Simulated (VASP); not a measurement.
# PbO in VASP: notebook

Runs on PbO. Level: PBE+D3(BJ). Tasks: single point.

Program: VASP 6.6.1. These are calculated values, not measurements. Logs are shortened: lines on timing, memory, paths and dates and some standing lists are left out, and cuts for length are marked.

## Step 1: The cell of the first run

The cell holds a slab with vacuum, 4 atoms: a = 4.226 Å, b = 4.226 Å, c = 30.749 Å, α = 90.00°, β = 90.00°, γ = 90.00°.

## Step 2: Single point, PBE+D3(BJ)

The input, INCAR:

```
ALGO = Normal
DIPOL = 0.5 0.5 0.500
EDIFF = 1E-6
ENCUT = 520
GGA = PE
IDIPOL = 3
ISIF = 2
ISMEAR = 0
IVDW = 12
LASPH = T
LCHARG = F
LDIPOL = T
LREAL = F
LWAVE = F
NBANDS = 28
NELM = 60
PREC = Accurate
SIGMA = 0.02
```

The input, KPOINTS:

```
k-points
0
Gamma
  6 6 1
```

The input, POSCAR:

```
PbO
1.0
    4.2260000000      0.0000000000      0.0000000000
    0.0000000000      4.2260000000      0.0000000000
    0.0000000000      0.0000000000     30.7493267952
Pb O
2 2
Direct
    0.5000000000      0.0000000000      0.4634788752
    0.0000000000      0.5000000000      0.5365211248
    0.0000000000      0.0000000000      0.5000000000
    0.5000000000      0.5000000000      0.5000000000
```

Potentials or basis: VASP PAW PBE potentials, release 64 (Pb_d, O).

Run with:

```console
$ cat potpaw_PBE.64/Pb_d/POTCAR potpaw_PBE.64/O/POTCAR > POTCAR
$ mpirun -np 1 vasp_std > vasp.out
```

OUTCAR:

```text
EDIFF = 1E-6
   ENCUT = 520
   GGA = PE
   ISIF = 2
   ISMEAR = 0
   IVDW = 12
   LASPH = T
   LREAL = F
   NELM = 60
   PREC = Accurate
 IVDW          = 12

 ion  position               nearest neighbor table
   1  0.500  0.000  0.463-   3 2.39   4 2.39   4 2.39   3 2.39   2 3.74   2 3.74   2 3.74   2 3.74

   2  0.000  0.500  0.537-   3 2.39   4 2.39   3 2.39   4 2.39   1 3.74   1 3.74   1 3.74   1 3.74

   3  0.000  0.000  0.500-   1 2.39   2 2.39   2 2.39   1 2.39
   4  0.500  0.500  0.500-   1 2.39   2 2.39   1 2.39   2 2.39

  LATTYP: Found a simple tetragonal cell.
 ALAT       =     4.2260000000
 C/A-ratio  =     7.2762249870

  Lattice vectors:

 A1 = (   4.2260000000,   0.0000000000,   0.0000000000)
 A2 = (   0.0000000000,   4.2260000000,   0.0000000000)
 A3 = (   0.0000000000,   0.0000000000,  30.7493267952)

Analysis of symmetry for initial positions (statically):
=====================================================================
 Subroutine PRICEL returns:
 Original cell was already a primitive cell.

 Routine SETGRP: Setting up the symmetry group for a
 simple tetragonal supercell.

 Subroutine GETGRP returns: Found 16 space group operations
 (whereof  8 operations were pure point group operations)
 out of a pool of 16 trial point group operations.

The static configuration has the point symmetry D_2d.
 The point group associated with its full space group is D_4h.

Analysis of symmetry for dynamics (positions and initial velocities):
=====================================================================
 Subroutine PRICEL returns:
 Original cell was already a primitive cell.

 Routine SETGRP: Setting up the symmetry group for a
 simple tetragonal supercell.

 Subroutine GETGRP returns: Found 16 space group operations
 (whereof  8 operations were pure point group operations)
 out of a pool of 16 trial point group operations.

The dynamic configuration has the point symmetry D_2d.
 The point group associated with its full space group is D_4h.

 Subroutine INISYM returns: Found 16 space group operations
 (whereof  8 operations are pure point group operations),
 and found     1 'primitive' translations

----------------------------------------------------------------------------------------

                                     Primitive cell

  volume of cell :     549.1546

  direct lattice vectors                    reciprocal lattice vectors
     4.226000000  0.000000000  0.000000000     0.236630383  0.000000000  0.000000000
     0.000000000  4.226000000  0.000000000     0.000000000  0.236630383  0.000000000
     0.000000000  0.000000000 30.749326795     0.000000000  0.000000000  0.032521037

  length of vectors
     4.226000000  4.226000000 30.749326795     0.236630383  0.236630383  0.032521037

  position of ions in fractional coordinates (direct lattice)
     0.500000000  0.000000000  0.463478875
     0.000000000  0.500000000  0.536521125
     0.000000000  0.000000000  0.500000000
     0.500000000  0.500000000  0.500000000

  ion indices of the primitive-cell ions
   primitive index   ion index
                 1           1
                 2           2
                 3           3
                 4           4

----------------------------------------------------------------------------------------

 KPOINTS: k-points

Automatic generation of k-mesh.
 Grid dimensions read from file:
 generate k-points for:    6    6    1

 Generating k-lattice:

  Cartesian coordinates                     Fractional coordinates (reciprocal lattice)
     0.039438397  0.000000000  0.000000000     0.166666667  0.000000000  0.000000000
     0.000000000  0.039438397  0.000000000     0.000000000  0.166666667  0.000000000
     0.000000000  0.000000000  0.032521037     0.000000000  0.000000000  1.000000000

  Length of vectors
     0.039438397  0.039438397  0.032521037

  Shift w.r.t. Gamma in fractional coordinates (k-lattice)
     0.000000000  0.000000000  0.000000000

 Subroutine IBZKPT returns following result:
 ===========================================

 Found     10 irreducible k-points:

 Following reciprocal coordinates:
            Coordinates               Weight
  0.000000  0.000000  0.000000      1.000000
  0.166667  0.000000  0.000000      4.000000
  0.333333  0.000000  0.000000      4.000000
  0.500000  0.000000  0.000000      2.000000
  0.166667  0.166667  0.000000      4.000000
  0.333333  0.166667  0.000000      8.000000
  0.500000  0.166667  0.000000      4.000000
  0.333333  0.333333  0.000000      4.000000
  0.500000  0.333333  0.000000      4.000000
  0.500000  0.500000  0.000000      1.000000
   k-points           NKPTS =     10   k-points in BZ     NKDIM =     10   number of bands    NBANDS=     28
   number of dos      NEDOS =    301   number of ions     NIONS =      4
   total plane-waves  NPLWV = 245760
   dimension x,y,z NGX =    32 NGY =   32 NGZ =  240
   dimension x,y,z NGXF=    64 NGYF=   64 NGZF=  480
   ions per type =               2   2
   NGX,Y,Z   is equivalent  to a cutoff of  12.59, 12.59, 12.98 a.u.
   NGXF,Y,Z  is equivalent  to a cutoff of  25.18, 25.18, 25.95 a.u.
 SYSTEM =  unknown system
   PREC   = accura    normal or accurate (medium, high low for compatibility)
   ISTART =      0    job   : 0-new  1-cont  2-samecut
   ICHARG =      2    charge: 1-file 2-atom 10-const
   ISPIN  =      1    spin polarized calculation?
   LNONCOLLINEAR =      F non collinear calculations
   LSORBIT =      F    spin-orbit coupling
   LASPH  =      T    aspherical Exc in radial PAW
   ENCUT  =  520.0 eV  38.22 Ry    6.18 a.u.   7.86  7.86 57.17*2*pi/ulx,y,z
   NELM   =     60;   NELMIN=  2; NELMDL= -5     # of ELM steps
   EDIFF  = 0.1E-05   stopping-criterion for ELM
   LREAL  =      F    real-space projection
   EDIFFG = 0.1E-04   stopping-criterion for IOM
   NSW    =      0    number of steps for IOM
   IBRION =     -1    ionic relax: 0-MD 1-quasi-New 2-CG
   NFREE  =      0    steps in history (QN), initial steepest desc. (CG)
   ISIF   =      2    stress and relaxation
   ISYM   =      2    0-nonsym 1-usesym 2-fastsym
   POTIM  = 0.5000    time-step for ionic-motion
   TEBEG  =    0.0;   TEEND  =   0.0 temperature during run
   PSTRESS=    0.0 pullay stress
   NELECT =      40.0000    total number of electrons
   NUPDOWN=      -1.0000    fix difference up-down
   EMIN   =  10.00;   EMAX   =-10.00  energy-range for DOS
   EFERMI =   0.00;   METHOD = LEGACY
   ISMEAR =     0;   SIGMA  =   0.02  broadening in eV -4-tet -1-fermi 0-gaus
   EFERMI_NEDOS =   21; number of points for ismear=-14 and -15
   IALGO  =     38    algorithm
   IMIX   =      4    mixing-type and parameters
     AMIX     =   0.40;   BMIX     =  1.00
     AMIX_MAG =   1.60;   BMIX_MAG =  1.00
  volume/ion in A,a.u.               =     137.29       926.47
  Fermi-wavevector in a.u.,A,eV,Ry     =   0.683696  1.291999  6.359918  0.467441
  Thomas-Fermi vector in A             =   1.763135
   LORBIT       =      0    0 simple, 1 ext, 2 COOP (PROOUT), +10 PAW based schemes
   GGA     = PE    functional components
   LHFCALC =     F    Hartree Fock is set to
   AEXX    =    0.0000 exact exchange contribution
   IVDW    =    12    specifies the selected vdW correction
   LEPSILON=     F    determine dielectric tensor
   LRPA    =     F    only Hartree local field effects (RPA)
 non-spin polarized calculation
 Gauss-broadening in eV      SIGMA  =   0.02
  energy-cutoff  :      520.00
  volume of cell :      549.15
 maximum number of plane-waves:     14848
 NGX is ok and might be reduce to    32

 number of electron      39.9999996 magnetization

 dipolmoment           0.000000      0.000000      0.000000 electrons x Angstroem

 Free energy of the ion-electron system (eV)
  ---------------------------------------------------
  ext. energy  EPLUGINS =         0.00000000
  ---------------------------------------------------
  free energy    TOTEN  =       -21.38196407 eV

  energy without entropy =      -21.38196407  energy(sigma->0) =      -21.38196407

 E-fermi :  -2.8768     XC(G=0):  -1.8912

 val. band max:       -3.0337025306   @ k =   0.1667   0.0000   0.0000
 cond. band min:      -0.9726678356   @ k =   0.0000   0.0000   0.0000
 fundamental gap:      2.0610346950
 Fermi energy:        -2.8768177557

 k-point     1 :       0.0000    0.0000    0.0000
  band No.  band energies     occupation
      1     -20.2679      2.00000
      2     -20.0967      2.00000
      3     -18.6246      2.00000
      4     -18.6246      2.00000
      5     -18.6024      2.00000
      6     -18.5270      2.00000
[... 20 lines left out ...]
     27       2.3592      0.00000
     28       2.4157      0.00000

 k-point     2 :       0.1667    0.0000    0.0000
  band No.  band energies     occupation
      1     -20.2378      2.00000
      2     -20.0949      2.00000
      3     -18.6225      2.00000
      4     -18.6082      2.00000
      5     -18.5922      2.00000
      6     -18.5415      2.00000
[... 20 lines left out ...]
     27       2.0786      0.00000
     28       2.5892      0.00000

 k-point     3 :       0.3333    0.0000    0.0000
  band No.  band energies     occupation
      1     -20.1758      2.00000
      2     -20.0995      2.00000
      3     -18.6154      2.00000
      4     -18.5766      2.00000
      5     -18.5751      2.00000
      6     -18.5540      2.00000
[... 20 lines left out ...]
     27       2.5586      0.00000
     28       2.7934      0.00000

 k-point     4 :       0.5000    0.0000    0.0000
  band No.  band energies     occupation
      1     -20.1250      2.00000
      2     -20.1250      2.00000
      3     -18.6005      2.00000
      4     -18.6005      2.00000
      5     -18.5506      2.00000
      6     -18.5506      2.00000
[... 144 lines left out ...]
     27       3.1456      0.00000
     28       3.2033      0.00000

 k-point     9 :       0.5000    0.3333    0.0000
  band No.  band energies     occupation
      1     -20.0899      2.00000
      2     -20.0899      2.00000
      3     -18.5455      2.00000
      4     -18.5455      2.00000
      5     -18.5277      2.00000
      6     -18.5277      2.00000
[... 20 lines left out ...]
     27       3.8710      0.00000
     28       3.8710      0.00000

 k-point    10 :       0.5000    0.5000    0.0000
  band No.  band energies     occupation
      1     -20.0803      2.00000
      2     -20.0803      2.00000
      3     -18.5439      2.00000
      4     -18.5439      2.00000
      5     -18.4956      2.00000
      6     -18.4956      2.00000
[... 20 lines left out ...]
     27       3.4340      0.00000
     28       3.4340      0.00000

------------------------ aborting loop because EDIFF is reached ----------------------------------------

 vacuum level on the upper side and lower side of the slab       (xc-potential included)        -0.006        -0.006

 Edisp (eV)   -0.49879

 E8    (eV) :    -0.2377

  FORCE on cell =-STRESS in cart. coord.  units (eV):
  Direction    XX          YY          ZZ          XY          YZ          ZX
  --------------------------------------------------------------------------------------
  -------------------------------------------------------------------------------------
  Total      -2.56953    -2.56953    -0.15123     0.00000     0.00000     0.00000
  in kB      -7.49670    -7.49670    -0.44121     0.00000     0.00000     0.00000
  external pressure =       -5.14 kB  Pullay stress =        0.00 kB

 VOLUME and BASIS-vectors are now :
 -----------------------------------------------------------------------------
  energy-cutoff  :      520.00
  volume of cell :      549.15
      direct lattice vectors                 reciprocal lattice vectors
     4.226000000  0.000000000  0.000000000     0.236630383  0.000000000  0.000000000
     0.000000000  4.226000000  0.000000000     0.000000000  0.236630383  0.000000000
     0.000000000  0.000000000 30.749326795     0.000000000  0.000000000  0.032521037

 POSITION                                       TOTAL-FORCE (eV/Angst)
 -----------------------------------------------------------------------------------
      2.11300      0.00000     14.25166        -0.000000     -0.000000      0.033964
      0.00000      2.11300     16.49766         0.000000     -0.000000     -0.033964
      0.00000      0.00000     15.37466         0.000000     -0.000000      0.000000
      2.11300      2.11300     15.37466        -0.000000      0.000000      0.000000
 -----------------------------------------------------------------------------------
    total drift:                                0.000000      0.000000      0.000000

  FREE ENERGIE OF THE ION-ELECTRON SYSTEM (eV)
  ---------------------------------------------------
  free  energy   TOTEN  =       -21.8807572593 eV

  energy  without entropy=      -21.8807572593  energy(sigma->0) =      -21.88075726

 vacuum level on the upper side and lower side of the slab         1.299         1.299
```

It took 3.4 min on 1 thread of Intel Xeon Platinum 8559C (Emerald Rapids), shared host; peak memory 0.6 GiB.

What came out:

```yaml
Free_energy: -21.8808 eV
Largest_force: 0.034 eV/Å
Band_gap_on_the_k_mesh: 2.06 eV (least direct gap 2.07 eV)
Dispersion_energy_per_atom: -0.125 eV
```

Forces on the atoms (eV/Å):
```
Pb   0.000  0.000  0.034
Pb   0.000  0.000 -0.034
O    0.000  0.000  0.000
O    0.000  0.000  0.000
```

Caveat: spin-orbit coupling is left out, which moves the levels of the heavy elements.

## Step 3: Single point, PBE+D3(BJ)

The input, INCAR:

```
SYSTEM = PbO
PREC = Accurate ; ENCUT = 520
EDIFF = 1E-6 ; ISMEAR = 0
SIGMA = 0.02 ; LREAL = .FALSE.
LASPH = .TRUE. ; NELM = 60
ALGO = Normal ; ISIF = 2
LWAVE = .FALSE. ; LCHARG = .TRUE.
LDIPOL = .TRUE. ; IDIPOL = 3
DIPOL = 0.5 0.5 0.500 ; GGA = PE
IVDW = 12 ; LELF = .TRUE.
LVHAR = .TRUE. ; LVACPOTAV = .TRUE.
NBANDS = 28
```

The input, KPOINTS:

```
Automatic mesh
0
G
  6 6 1
  0 0 0
```

POSCAR: that of step 2 with these lines changed.

```diff
@@ -8,4 +8,4 @@
 Direct
-    0.5000000000      0.0000000000      0.4634788752
-    0.0000000000      0.5000000000      0.5365211248
+    0.5000000000      0.0000000000      0.4607471081
+    0.0000000000      0.5000000000      0.5392528919
     0.0000000000      0.0000000000      0.5000000000
```

Potentials or basis: VASP PAW PBE potentials, release 64 (Pb_d, O).

Run with:

```console
$ cat potpaw_PBE.64/Pb_d/POTCAR potpaw_PBE.64/O/POTCAR > POTCAR
$ mpirun -np 1 vasp_std > vasp.out
```

Wall time 3.3 min (1 thread of Intel Xeon Platinum 8559C (Emerald Rapids), shared host); peak memory 0.59 GiB.

The run converged. Its results:

```
Free energy                : -21.7949 eV
Largest force              : 0.958 eV/Å
Band gap on the k mesh     : 2.22 eV
Dispersion energy per atom : -0.124 eV
```

Forces in eV/Å, atoms in the order of the input:
```
Pb   0.000  0.000  0.958
Pb   0.000  0.000 -0.958
O    0.000  0.000  0.000
O    0.000  0.000  0.000
```

Levels at points of the mesh, in eV from the valence-band top:
| k point | band 16 | band 17 | band 18 | band 19 | band 20 | band 21 | band 22 | band 23 | band 24 | band 25 |
| --- | --- | --- | --- | --- | --- | --- | --- | --- | --- | --- |
| (0.00, 0.00, 0.00) | -3.02 | -0.89 | -0.89 | -0.87 | 0.00 | 2.22 | 2.23 | 4.24 | 4.30 | 4.54 |
| (0.50, 0.00, 0.00) | -2.25 | -2.00 | -2.00 | -0.58 | -0.58 | 3.27 | 3.27 | 4.33 | 4.33 | 6.22 |
| (0.50, 0.50, 0.00) | -2.37 | -1.29 | -1.29 | -0.31 | -0.31 | 2.93 | 2.93 | 4.90 | 4.90 | 5.80 |

Caveat: spin-orbit coupling is left out, which moves the levels of the heavy elements.

## Step 4: Single point, PBE+D3(BJ)

The input, INCAR:

```
SYSTEM = PbO
  ALGO = Normal
  DIPOL = 0.5 0.5 0.500
  EDIFF = 1E-7
  ENCUT = 520
  GGA = PE
  IDIPOL = 3
  ISIF = 2
  ISMEAR = 0
  IVDW = 12
  LASPH = .TRUE.
  LCHARG = .FALSE.
  LDIPOL = .TRUE.
  LREAL = .FALSE.
  LWAVE = .FALSE.
  NBANDS = 28
  NELM = 100
  PREC = Accurate
  SIGMA = 0.02
```

The input, KPOINTS:

```
k-points
0
G
  6 6 1
  0 0 0
```

POSCAR: that of step 3 with these lines changed.

```diff
@@ -8,4 +8,4 @@
 Direct
-    0.5000000000      0.0000000000      0.4607471081
-    0.0000000000      0.5000000000      0.5392528919
+    0.5000000000      0.0000000000      0.4580316015
+    0.0000000000      0.5000000000      0.5419683985
     0.0000000000      0.0000000000      0.5000000000
```

Run with:

```console
$ cat potpaw_PBE.64/Pb_d/POTCAR potpaw_PBE.64/O/POTCAR > POTCAR
$ mpirun -np 1 vasp_std > vasp.out
```

It took 3.5 min on 1 thread of Intel Xeon Platinum 8559C (Emerald Rapids), shared host; peak memory 0.6 GiB.

Results (log left out):

```
Free energy                : -21.5798 eV
Largest force              : 1.676 eV/Å
Band gap on the k mesh     : 2.25 eV (least direct gap 2.26 eV)
Dispersion energy per atom : -0.131 eV
```

Forces on the atoms (eV/Å):
```
Pb   0.000  0.000  1.676
Pb   0.000  0.000 -1.676
O    0.000  0.000  0.000
O    0.000  0.000  0.000
```

Levels at points of the mesh, in eV from the valence-band top:
```tsv
k point	band 17	band 18	band 19	band 20	band 21	band 22	band 23	band 24
(0.00, 0.00, 0.00)	-0.69	-0.52	-0.52	-0.02	2.25	2.38	4.22	4.28
(0.50, 0.00, 0.00)	-1.62	-1.62	-0.56	-0.56	3.12	3.12	4.32	4.32
(0.50, 0.50, 0.00)	-1.31	-1.31	0.00	0.00	2.79	2.79	4.68	4.68
```

Caveat: spin-orbit coupling is left out, which moves the levels of the heavy elements.

[end of part 1 of 2]
